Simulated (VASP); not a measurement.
# Be2Ir (P-3m1) in VASP: notebook, part 2 of 2

VASP 6.6.1.

### Step 3. Single point, PBE, collinear spin

This run uses another cell than the first one, of 11.54 Å³/atom.

The input, INCAR:

```
SYSTEM = Be2Ir
PREC = Accurate
ENCUT = 600
EDIFF = 1E-6
ISMEAR = 0
SIGMA = 0.1
LREAL = .FALSE.
LASPH = .TRUE.
NELM = 200
ALGO = Normal
ISIF = 2
LWAVE = .FALSE.
LCHARG = .FALSE.
ISPIN = 2
MAGMOM = 0 0 1
LORBIT = 11
LMAXMIX = 4
GGA = PE
NBANDS = 18
GGA_COMPAT = .FALSE.
```

The input, KPOINTS:

```
regular mesh
0
G
  6 6 4
  0 0 0
```

The input, POSCAR:

```
Be2Ir
1.0
    2.7211917886      0.0000000000      0.0000000000
   -1.3605958943      2.3566212175      0.0000000000
    0.0000000000      0.0000000000      5.3998673763
Be Ir
2 1
Direct
    0.3333333333      0.6666666667      0.3247512805
    0.6666666667      0.3333333333      0.6752487195
    0.0000000000      0.0000000000      0.0000000000
```

Potentials or basis: VASP PAW PBE potentials, release 64 (Be, Ir).

The run is started by

```sh
> cat potpaw_PBE.64/Be/POTCAR potpaw_PBE.64/Ir/POTCAR > POTCAR
> mpirun -np 1 vasp_std > vasp.out
```

OUTCAR:

```text
SYSTEM = Be2Ir
   PREC = Accurate
   ENCUT = 600
   EDIFF = 1E-6
   ISMEAR = 0
   LREAL = .FALSE.
   LASPH = .TRUE.
   NELM = 200
   ISIF = 2
   ISPIN = 2
   LORBIT = 11
   GGA = PE

 ion  position               nearest neighbor table
   1  0.333  0.667  0.325-   3 2.35   3 2.35   3 2.35
   2  0.667  0.333  0.675-   3 2.35   3 2.35   3 2.35
   3  0.000  0.000  0.000-   1 2.35   2 2.35   2 2.35   1 2.35   2 2.35   1 2.35

  LATTYP: Found a hexagonal cell.
 ALAT       =     2.7211917886
 C/A-ratio  =     1.9843758896

[... 1229 lines left out ...]
 -----------------------------------------------------------------------------
  energy-cutoff  :      600.00
  volume of cell :       34.63
      direct lattice vectors                 reciprocal lattice vectors
     2.721191789  0.000000000  0.000000000     0.367486042  0.212168165  0.000000000
    -1.360595894  2.356621217  0.000000000     0.000000000  0.424336331  0.000000000
     0.000000000  0.000000000  5.399867376     0.000000000  0.000000000  0.185189733

 POSITION                                       TOTAL-FORCE (eV/Angst)
 -----------------------------------------------------------------------------------
     -0.00000      1.57108      1.75361         0.000000      0.000000      0.009436
      1.36060      0.78554      3.64625        -0.000000     -0.000000     -0.009436
      0.00000      0.00000      0.00000        -0.000000      0.000000      0.000000
 -----------------------------------------------------------------------------------
    total drift:                                0.000000      0.000000      0.000000

  FREE ENERGIE OF THE ION-ELECTRON SYSTEM (eV)
  ---------------------------------------------------
  free  energy   TOTEN  =       -16.3581744686 eV

  energy  without entropy=      -16.3429081972  energy(sigma->0) =      -16.35054133

 total charge

# of ion       s       p       d       tot
------------------------------------------
    1        0.405   0.562   0.000   0.967
    2        0.405   0.562   0.000   0.967
    3        0.711   0.721   7.201   8.633
--------------------------------------------------
tot          1.521   1.844   7.201  10.566

 magnetization (x)

# of ion       s       p       d       tot
------------------------------------------
    1        0.000  -0.000   0.000  -0.000
    2        0.000  -0.000   0.000  -0.000
    3       -0.000  -0.000  -0.005  -0.005
--------------------------------------------------
tot          0.000  -0.000  -0.005  -0.005
```

OSZICAR:

```text
N       E                     dE             d eps       ncg     rms          rms(c)
DAV:   1     0.629120588877E+02    0.62912E+02   -0.59307E+03  1728   0.732E+02
DAV:   2    -0.144031813736E+02   -0.77315E+02   -0.64201E+02  1816   0.175E+02
DAV:   3    -0.174284978069E+02   -0.30253E+01   -0.29530E+01  2310   0.374E+01
DAV:   4    -0.174593352335E+02   -0.30837E-01   -0.30805E-01  1992   0.342E+00
DAV:   5    -0.174599204097E+02   -0.58518E-03   -0.58515E-03  2156   0.515E-01    0.162E+01
DAV:   6    -0.171518737823E+02    0.30805E+00   -0.87670E+00  2222   0.213E+01    0.550E+00
DAV:   7    -0.164157756303E+02    0.73610E+00   -0.20515E+00  2136   0.111E+01    0.357E+00
DAV:   8    -0.163842604635E+02    0.31515E-01   -0.14068E-01  1968   0.189E+00    0.132E+00
DAV:   9    -0.163619837574E+02    0.22277E-01   -0.72466E-02  2092   0.197E+00    0.542E-01
DAV:  10    -0.163583403821E+02    0.36434E-02   -0.66978E-03  2014   0.538E-01    0.109E-01
DAV:  11    -0.163581978972E+02    0.14248E-03   -0.45455E-04  1956   0.118E-01    0.524E-02
DAV:  12    -0.163581804201E+02    0.17477E-04   -0.89709E-05  2180   0.816E-02    0.255E-02
DAV:  13    -0.163581751684E+02    0.52518E-05   -0.17560E-05  2022   0.282E-02    0.920E-03
DAV:  14    -0.163581744686E+02    0.69971E-06   -0.19558E-06  1618   0.867E-03
   1 F= -.16358174E+02 E0= -.16350541E+02  d E =-.152663E-01  mag=    -0.0052
```

stdout:

```text
POSCAR found type information on POSCAR BeIr
 POSCAR found :  2 types and       3 ions
 scaLAPACK will be used
 LDA part: xc-table for (Slater+PW92), standard interpolation
 POSCAR, INCAR and KPOINTS ok, starting setup
 FFT: planning ... GRIDC
 FFT: planning ... GRID_SOFT
 FFT: planning ... GRID
 WAVECAR not read
 entering main loop
```

Run time: 33 s. Hardware: 1 thread of Intel Xeon 8481C, shared host; peak memory 0.21 GiB.

What came out:

| Item | Value |
| --- | --- |
| Free energy | -16.3582 eV |
| Pressure | 0.5 GPa |
| Largest force | 0.009 eV/Å |
| Net moment | 0.00 μB per cell |
| Valence electrons inside the program's atomic spheres | Be 0.97; Ir 8.63 |

Forces in eV/Å, atoms in the order of the input:
```
Be   0.000  0.000  0.009
Be   0.000  0.000 -0.009
Ir   0.000  0.000  0.000
```

Caveat: the k points lie up to 0.44 Å⁻¹ apart.
